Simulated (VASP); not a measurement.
# Hf15SiO32 (a cell with a defect) in VASP: single point with PBE

Aim: the single point of Hf15SiO32 (a cell with a defect) with PBE.

Everything below comes from runs of VASP 6.6.1. Logs are shortened: lines on timing, memory, paths and dates and some standing lists are left out, and cuts for length are marked.

## Step 1: The cell of the first run

The cell holds a defect, 48 atoms: a = 9.476 Å, b = 8.498 Å, c = 9.476 Å, α = 110.82°, β = 113.64°, γ = 108.21°.

## Step 2: Single point, PBE

The input, INCAR:

```
PREC = Accurate ; ENCUT = 520
EDIFF = 1E-6 ; ISMEAR = -1
SIGMA = 0.01 ; LREAL = Auto
LASPH = True ; NELM = 60
ALGO = Normal ; ISIF = 2
LWAVE = False ; LCHARG = False
GGA = PE ; NBANDS = 203
LUSENCCL = False
```

The input, KPOINTS:

```
regular mesh
0
Gamma
  3 4 3
```

The input, POSCAR:

```
Hf15SiO32
1.0
   -5.9766630598      5.1857000000      5.2138671406
    4.2593369402     -5.1857000000      5.2138671406
    5.9766630598      5.1857000000     -5.2138671406
Si Hf O
1 15 32
Direct
    0.1143269227      0.2078181617      0.1394560104
    0.6284194745      0.7412983306      0.1530421650
    0.6256844515      0.2423956207      0.6605803609
    0.1251308342      0.7445938342      0.6595643975
    0.4129489412      0.5047147370      0.6215327436
    0.9211686409      0.0117157361      0.6389271285
    0.9198909135      0.4952775818      0.1326707646
    0.4086736439      0.0098160939      0.1366602326
    0.8711543119      0.7538382937      0.8406122409
    0.3751624833      0.2586118799      0.8391589380
    0.3784768780      0.7511861237      0.3450461109
    0.8679306129      0.2545137196      0.3330094733
    0.5834748937      0.4996145706      0.3665310710
    0.0850544656      0.9875124901      0.3584716626
    0.0835688384      0.4905962741      0.8609795334
    0.5774567368      0.9882626257      0.8653303779
    0.6238075191      0.4631990275      0.6088687489
    0.1174139157      0.9619253087      0.6000290605
    0.1325747272      0.4297424503      0.1366417174
    0.6075340220      0.9618959744      0.1060815153
    0.1446243007      0.2919029008      0.3658858841
    0.6491602362      0.7975189813      0.3994224221
    0.6372909019      0.2891952119      0.9031465810
    0.1365301432      0.7869889924      0.9019912712
    0.4382971302      0.5889316832      0.4472994256
    0.8973972708      0.0469940882      0.3967970700
    0.8924532384      0.5361485763      0.9047639744
    0.3794842611      0.0376944165      0.8988664898
    0.8607009957      0.7232220273      0.6035025680
    0.3533057114      0.2133693067      0.5887638555
    0.3510737172      0.7074982762      0.0952342857
    0.8451718147      0.2043708730      0.0897975336
    0.3200903389      0.2239249538      0.1988860942
    0.8404806393      0.7062411223      0.1893186023
    0.8380841899      0.2064386714      0.6984016470
    0.3321108553      0.7028271996      0.6932585205
    0.4833685596      0.5394943247      0.8747650787
    0.9942530569      0.0540290639      0.8970221291
    0.9774929054      0.5416958565      0.3787769136
    0.4839486177      0.0420108638      0.3809186300
    0.6650568808      0.7947026905      0.8173585771
    0.1612733217      0.2910480541      0.8034241067
    0.1589227442      0.7785776551      0.2916400062
    0.6532070225      0.2894837539      0.3034337818
    0.5112574196      0.4599383501      0.1182823679
    0.0189302383      0.9709588339      0.1176263630
    0.0106094091      0.4558180515      0.6175085178
    0.5055708521      0.9604463868      0.6207130500
```

Potentials or basis: VASP PAW PBE potentials, release 64 (Si, Hf_pv, O).

Run with:

```bash
$ cat potpaw_PBE.64/Si/POTCAR potpaw_PBE.64/Hf_pv/POTCAR potpaw_PBE.64/O/POTCAR > POTCAR
$ mpirun -np 1 vasp_std > vasp.out
```

OUTCAR:

```text
PREC = Accurate
   ENCUT = 520
   EDIFF = 1E-6
   ISMEAR = -1
   LREAL = Auto
   LASPH = True
   NELM = 60
   ISIF = 2
   GGA = PE

 ion  position               nearest neighbor table
   1  0.114  0.208  0.139-  33 1.74  38 1.77  46 1.82  19 1.85  21 1.87  32 2.39   9 3.11  14 3.28
                            13 3.49   7 3.49   5 3.50
   2  0.628  0.741  0.153-  34 2.03  37 2.05  22 2.12  20 2.12  45 2.13  26 2.34  31 2.36  10 3.30
                            14 3.40  13 3.40  11 3.52   6 3.53  12 3.54   8 3.54
   3  0.626  0.242  0.661-  35 2.04  40 2.06  17 2.10  48 2.12  23 2.14  27 2.29  30 2.29  11 3.35
                            15 3.42  16 3.42  10 3.43   7 3.44   5 3.46   9 3.53
   4  0.125  0.745  0.660-  36 2.02  39 2.06  18 2.13  24 2.15  47 2.16  28 2.24  29 2.27  12 3.36
                            16 3.37  15 3.38   6 3.42   8 3.46   9 3.48  10 3.55
   5  0.413  0.505  0.622-  36 2.07  25 2.08  37 2.09  21 2.16  17 2.18  41 2.18  30 2.23  16 3.32
                             9 3.40  13 3.40  10 3.46   3 3.46   1 3.50  14 3.56  11 3.87
   6  0.921  0.012  0.639-  35 2.05  42 2.10  38 2.11  22 2.13  18 2.17  29 2.20  26 2.35  15 3.28
                            10 3.39   4 3.42   9 3.43   2 3.53  13 3.54  14 3.56
   7  0.920  0.495  0.133-  39 2.02  43 2.12  34 2.13  23 2.16  32 2.18  27 2.23  19 2.24  12 3.30
                            14 3.37  11 3.41   3 3.44   1 3.49  15 3.49  16 3.52
   8  0.409  0.010  0.137-  40 2.01  44 2.11  24 2.13  20 2.15  33 2.23  28 2.27  31 2.30  13 3.34
                            12 3.44  11 3.46   4 3.46  16 3.51   2 3.54  15 3.56
   9  0.871  0.754  0.841-  41 2.03  46 2.06  29 2.13  27 2.18  17 2.19  38 2.20  24 2.24   1 3.11
                             5 3.40   6 3.43  13 3.45  15 3.45   4 3.48   3 3.53  14 3.84
  10  0.375  0.259  0.839-  42 2.04  45 2.06  37 2.12  28 2.15  30 2.17  23 2.21  18 2.26   2 3.30
                             6 3.39   3 3.43  16 3.43   5 3.46  14 3.49   4 3.55
  11  0.378  0.751  0.345-  25 2.04  43 2.04  48 2.07  31 2.15  40 2.19  22 2.27  19 2.30  13 3.31
                             3 3.35   7 3.41   8 3.46  15 3.52   2 3.52   5 3.87
  12  0.868  0.255  0.333-  44 2.07  47 2.09  32 2.09  26 2.12  39 2.13  20 2.24  21 2.41   7 3.30
                             4 3.36  16 3.40   8 3.44  14 3.51   2 3.54
  13  0.583  0.500  0.367-  45 2.03  25 2.03  44 2.07  29 2.16  33 2.18  22 2.28  17 2.32  11 3.31
                             8 3.34   5 3.40   2 3.40   9 3.45   1 3.49   6 3.54
  14  0.085  0.988  0.358-  46 2.05  43 2.09  30 2.11  34 2.12  26 2.12  18 2.28  21 2.44   1 3.28
                             7 3.37   2 3.40  10 3.49  12 3.51   6 3.56   5 3.56   9 3.84
  15  0.084  0.491  0.861-  47 2.00  42 2.04  31 2.10  27 2.13  35 2.14  24 2.26  19 2.73   6 3.28
                             4 3.38   3 3.42   9 3.45   7 3.49  11 3.52   8 3.56
  16  0.577  0.988  0.865-  48 2.03  41 2.06  32 2.08  36 2.14  28 2.16  20 2.28  23 2.30   5 3.32
                             4 3.37  12 3.40   3 3.42  10 3.43   8 3.51   7 3.52
  17  0.624  0.463  0.609-   3 2.10   5 2.18   9 2.19  13 2.32
  18  0.117  0.962  0.600-   4 2.13   6 2.17  10 2.26  14 2.28
  19  0.133  0.430  0.137-   1 1.85   7 2.24  11 2.30  15 2.73
  20  0.608  0.962  0.106-   2 2.12   8 2.15  12 2.24  16 2.28
  21  0.145  0.292  0.366-   1 1.87   5 2.16  12 2.41  14 2.44
  22  0.649  0.798  0.399-   2 2.12   6 2.13  11 2.27  13 2.28
  23  0.637  0.289  0.903-   3 2.14   7 2.16  10 2.21  16 2.30
  24  0.137  0.787  0.902-   8 2.13   4 2.15   9 2.24  15 2.26
  25  0.438  0.589  0.447-  13 2.03  11 2.04   5 2.08
[... 294 lines left out ...]
   LORBIT       =      0    0 simple, 1 ext, 2 COOP (PROOUT), +10 PAW based schemes
   GGA     = PE    functional components
   LHFCALC =     F    Hartree Fock is set to
   AEXX    =    0.0000 exact exchange contribution
   IVDW    =     0    specifies the selected vdW correction
   LEPSILON=     F    determine dielectric tensor
   LRPA    =     F    only Hartree local field effects (RPA)
 non-spin polarized calculation
  energy-cutoff  :      520.00
  volume of cell :      553.51
 maximum number of plane-waves:     14939
 NGX is ok and might be reduce to    70
   NGX = 35   NGY = 31   NGZ = 35

 number of electron     346.0000000 magnetization

 Free energy of the ion-electron system (eV)
  ---------------------------------------------------
  ext. energy  EPLUGINS =         0.00000000
  ---------------------------------------------------
  free energy    TOTEN  =      -479.16968211 eV

  energy without entropy =     -479.16968211  energy(sigma->0) =     -479.16968211

 E-fermi :   3.3855     XC(G=0): -11.3545

 val. band max:        3.1486008411   @ k =  -0.3333   0.5000   0.3333
 cond. band min:       7.1817054033   @ k =  -0.3333   0.5000   0.3333
 fundamental gap:      4.0331045622
 Fermi energy:         3.3854681535

 k-point     1 :       0.0000    0.0000    0.0000
  band No.  band energies     occupation
      1     -26.5292      2.00000
      2     -26.4953      2.00000
      3     -26.4669      2.00000
      4     -26.4473      2.00000
      5     -26.4251      2.00000
      6     -26.4191      2.00000
[... 3561 lines left out ...]
    184       8.3132      0.00000
    185       8.3854      0.00000
 [bands above 185 left out]

------------------------ aborting loop because EDIFF is reached ----------------------------------------

  FORCE on cell =-STRESS in cart. coord.  units (eV):
  Direction    XX          YY          ZZ          XY          YZ          ZX
  --------------------------------------------------------------------------------------
  -------------------------------------------------------------------------------------
  Total       -3.1583137     -5.4303982      7.2823204      5.0116796      2.9970686     -0.7530255
  in kB       -9.1419369    -15.7186282     21.0791329     14.5066209      8.6752030     -2.1796796
  external PRESSURE =      -1.2604774 kB  Pullay stress =       0.0000000 kB

 VOLUME and BASIS-vectors are now :
 -----------------------------------------------------------------------------
  energy-cutoff  :      520.00
  volume of cell :      553.51
      direct lattice vectors                 reciprocal lattice vectors
    -5.976663060  5.185700000  5.213867141     0.000000000  0.096418998  0.095898109
     4.259336940 -5.185700000  5.213867141     0.097694412  0.000000000  0.111987238
     5.976663060  5.185700000 -5.213867141     0.097694412  0.096418998  0.016089129

 POSITION                                       TOTAL-FORCE (eV/Angst)
 -----------------------------------------------------------------------------------
      1.03536      0.23836      0.95252         0.007492     -0.017882     -0.008913
      0.31627      0.20827      6.34359        -0.047060      0.020306     -0.075501
      1.24101      5.41319      1.08188        -0.056604      0.011892     -0.063286
      6.36561      0.20795      1.09575        -0.050773      0.017743     -0.056300
      3.39639      2.74721      1.54399         0.042878      0.017295      0.109474
     -1.63696      8.02943      1.53265         0.055040      0.014838      0.051223
[... 40 lines left out ...]
      5.56871      0.89350     -0.78772         0.019667     -0.008333      0.032755
      4.77903      0.85998      4.40730         0.010493      0.005625      0.042860
 -----------------------------------------------------------------------------------
    total drift:                               -0.006272      0.002446     -0.000110

  FREE ENERGIE OF THE ION-ELECTRON SYSTEM (eV)
  ---------------------------------------------------
  free  energy   TOTEN  =      -479.1696821123 eV

  energy  without entropy=     -479.1696821123  energy(sigma->0) =     -479.16968211
```

stdout:

```text
Offloading initialized ...    1 GPUs detected
 POSCAR found type information on POSCAR SiHfO
 POSCAR found :  3 types and      48 ions
 scaLAPACK will be used selectively (only on CPU)
 LDA part: xc-table for (Slater+PW92), standard interpolation
 -----------------------------------------------------------------------------
|                                                                             |
|           W    W    AA    RRRRR   N    N  II  N    N   GGGG   !!!           |
[... 13 lines left out ...]
|                                                                             |
 -----------------------------------------------------------------------------

 POSCAR, INCAR and KPOINTS ok, starting setup
 FFT: planning ... GRIDC
 FFT: planning ... GRID_SOFT
 FFT: planning ... GRID
 WAVECAR not read
 entering main loop
```

Run time: 13 min. Hardware: 1 × NVIDIA H100 80GB with 1 thread of AMD EPYC 7R13 (Zen 3), shared host; peak memory 2.4 GiB.

Results:

| Item | Value |
| --- | --- |
| Free energy | -479.1697 eV |
| Pressure | -0.1 GPa |
| Largest force | 0.177 eV/Å |
| Band gap on the k mesh | 4.03 eV |

Forces on the atoms (eV/Å):
```
Si   0.007 -0.018 -0.009
Hf  -0.047  0.020 -0.076
Hf  -0.057  0.012 -0.063
Hf  -0.051  0.018 -0.056
Hf   0.043  0.017  0.109
Hf   0.055  0.015  0.051
Hf   0.084  0.012  0.028
Hf   0.009  0.049  0.067
Hf   0.045 -0.029  0.050
Hf   0.064 -0.018  0.063
Hf   0.064  0.013  0.056
Hf   0.055 -0.046  0.043
Hf  -0.006 -0.019 -0.054
Hf  -0.049 -0.012 -0.093
Hf  -0.075 -0.046 -0.021
Hf  -0.045  0.004 -0.053
O    0.061  0.022 -0.009
O    0.050  0.013 -0.020
O    0.107 -0.071  0.062
O    0.037  0.013  0.000
O    0.069  0.089 -0.021
O   -0.051  0.010  0.007
O   -0.048 -0.013  0.008
O   -0.042  0.001  0.010
O   -0.040  0.016  0.021
O   -0.057 -0.021  0.035
O   -0.053  0.005 -0.001
O   -0.053 -0.007  0.005
O    0.049 -0.003 -0.001
O    0.042 -0.013 -0.013
O    0.044 -0.014 -0.031
O    0.104 -0.072 -0.059
O   -0.067  0.127  0.104
O    0.033  0.003  0.044
O    0.008  0.010  0.040
O    0.016 -0.003  0.042
O   -0.019  0.020 -0.038
O   -0.149 -0.079 -0.051
O   -0.039  0.018 -0.031
O   -0.013  0.000 -0.015
O   -0.031 -0.023 -0.020
O   -0.021 -0.016 -0.042
O   -0.022  0.007 -0.039
O   -0.015 -0.023 -0.036
O    0.009 -0.008  0.044
O   -0.040  0.045 -0.112
O    0.020 -0.008  0.033
O    0.010  0.006  0.043
```

Caveat: spin-orbit coupling is left out, which moves the levels of the heavy elements.
